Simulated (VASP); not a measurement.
**ScSi62 (a cell with a defect): single point with PBEsol**

The system is ScSi62 (a cell with a defect).

```
Si Sc
1.0
    10.86558    0.00000    0.00000
     0.00000   10.86558    0.00000
     0.00000    0.00000   10.86558
Si Sc
62 1
Cartesian
  10.8499 10.8558 10.8576
  10.8499 10.8267 5.4310
  10.7908 5.4326 10.8255
  0.0013 5.4084 5.4104
  5.4172 0.0189 0.0164
  5.4277 10.8455 5.4306
  5.4413 5.4405 10.8156
  1.3471 1.3501 1.3518
  1.3663 1.3345 6.7792
  1.3210 6.7790 1.3294
  1.3382 6.7820 6.7862
  6.7697 1.4088 1.3886
  6.7837 1.3521 6.7878
  6.7620 6.7595 1.3908
  2.7253 2.7212 0.0177
  2.7359 2.7391 5.4196
  2.7017 8.1471 10.8493
  2.7173 8.1266 5.4172
  8.1224 2.7422 10.8272
  8.1827 2.6681 5.4150
  8.1122 8.0999 10.8486
  8.0688 8.0401 5.4910
  4.1177 4.0789 1.3642
  4.0981 4.1495 6.7231
  4.0508 9.4974 1.3663
  4.0875 9.4711 6.8112
  9.4554 4.0752 1.3668
  9.5473 4.0156 6.7843
  9.4855 9.4751 1.3298
  9.4372 9.4584 6.7876
  2.7080 0.0070 2.7249
  2.7184 10.8467 8.1343
  2.7254 5.4431 2.6894
  2.7109 5.4294 8.1414
  8.1330 10.8400 2.6913
  8.1151 10.8472 8.1655
  8.0901 5.3925 2.7861
  8.0587 5.4616 7.8533
  4.0952 1.3711 4.0660
  4.0556 1.3609 9.4953
  4.0846 6.6883 4.1496
  4.0905 6.8286 9.4706
  9.5069 1.3059 4.0566
  9.4935 1.3518 9.5029
  9.4825 6.7889 4.0875
  9.3839 6.7223 9.4000
  10.8432 2.7027 2.6978
  0.0327 2.6869 8.1537
  10.8540 8.1430 2.7111
  10.8233 8.1229 8.1475
  5.5019 2.8172 2.8205
  5.4005 2.7418 8.1024
  5.3781 8.1018 2.7468
  5.5318 8.0834 8.0642
  1.3587 4.0667 4.0360
  1.3470 4.0691 9.5280
  1.3502 9.4913 4.0779
  1.3310 9.4974 9.4901
  6.7563 4.1828 4.3506
  6.8065 4.1297 9.4028
  6.7833 9.4603 4.0904
  6.7406 9.4830 9.5181
  5.9500 6.2155 6.1110
```

```
Program             : VASP 6.6.1
Task                : single point
Functional          : PBEsol
Potentials or basis : VASP PAW PBE potentials, release 64 (Si, Sc_sv)
Cutoff              : 400 eV
k mesh              : 1 × 1 × 1, shifted
Occupations         : fermi-dirac, width 0.05 eV
Spin                : no spin polarisation
```

```
Largest force : 0.504 eV/Å
```

Forces on the atoms (eV/Å):
```
Si   0.024  0.023  0.037
Si  -0.086 -0.011  0.172
Si  -0.003 -0.011  0.075
Si   0.006  0.040  0.041
Si  -0.109  0.016  0.110
Si  -0.007  0.031  0.038
Si  -0.008 -0.010  0.076
Si  -0.013 -0.028 -0.037
Si   0.041  0.062 -0.165
Si   0.026  0.029 -0.093
Si  -0.013 -0.007 -0.045
Si   0.084 -0.054 -0.104
Si  -0.025 -0.030 -0.025
Si   0.012  0.007 -0.073
Si   0.047  0.009  0.029
Si  -0.059 -0.021  0.095
Si  -0.014  0.012  0.074
Si   0.054  0.018  0.077
Si  -0.063  0.017  0.053
Si   0.028  0.053  0.135
Si   0.021  0.000  0.029
Si  -0.177 -0.051  0.155
Si  -0.001 -0.021 -0.030
Si   0.170  0.081 -0.133
Si   0.053 -0.003 -0.065
Si  -0.005 -0.063 -0.099
Si   0.017  0.004 -0.049
Si  -0.043 -0.040 -0.119
Si  -0.014 -0.051 -0.027
Si   0.061  0.030 -0.105
Si   0.049 -0.004  0.046
Si  -0.032  0.018  0.101
Si  -0.023 -0.036  0.097
Si   0.056 -0.044  0.095
Si  -0.094  0.008  0.065
Si   0.039 -0.015  0.012
Si   0.105 -0.023  0.047
Si  -0.186  0.272  0.381
Si  -0.004  0.022 -0.030
Si   0.095 -0.007 -0.070
Si   0.064 -0.009 -0.116
Si  -0.069 -0.044 -0.087
Si   0.015 -0.016 -0.116
Si  -0.043  0.007 -0.046
Si  -0.005  0.002 -0.112
Si   0.047 -0.011 -0.087
Si  -0.024  0.051  0.053
Si  -0.004  0.005  0.099
Si  -0.005 -0.041  0.064
Si  -0.034  0.013  0.031
Si  -0.050  0.018  0.112
Si  -0.049  0.017  0.130
Si  -0.020  0.103  0.073
Si  -0.057  0.046  0.118
Si   0.029 -0.038 -0.018
Si   0.020  0.057 -0.064
Si   0.010  0.007 -0.084
Si   0.023 -0.058 -0.056
Si  -0.293  0.034 -0.409
Si   0.069 -0.146 -0.034
Si   0.067 -0.044 -0.126
Si   0.104 -0.020 -0.101
Sc   0.201 -0.153  0.003
```

Levels at points of the mesh, in eV from the Fermi level:
```csv
k point,band 128,band 129,band 130,band 131,band 132,band 133
"(0.25, 0.25, 0.25)",-0.19,-0.10,0.07,0.32,0.72,0.76
```

It took 13 min on 1 thread of Intel(R) Xeon(R) Platinum 8559C (Emerald Rapids), with other jobs on the host, peak memory 0.9 GiB.

Caveat: the cell carries a net charge on a neutralising background, which shifts energy and pressure; the cell is charged against a uniform background, so pressure and absolute levels hang on convention; the PAW data sets were made with another functional, which shifts forces and pressure a little.
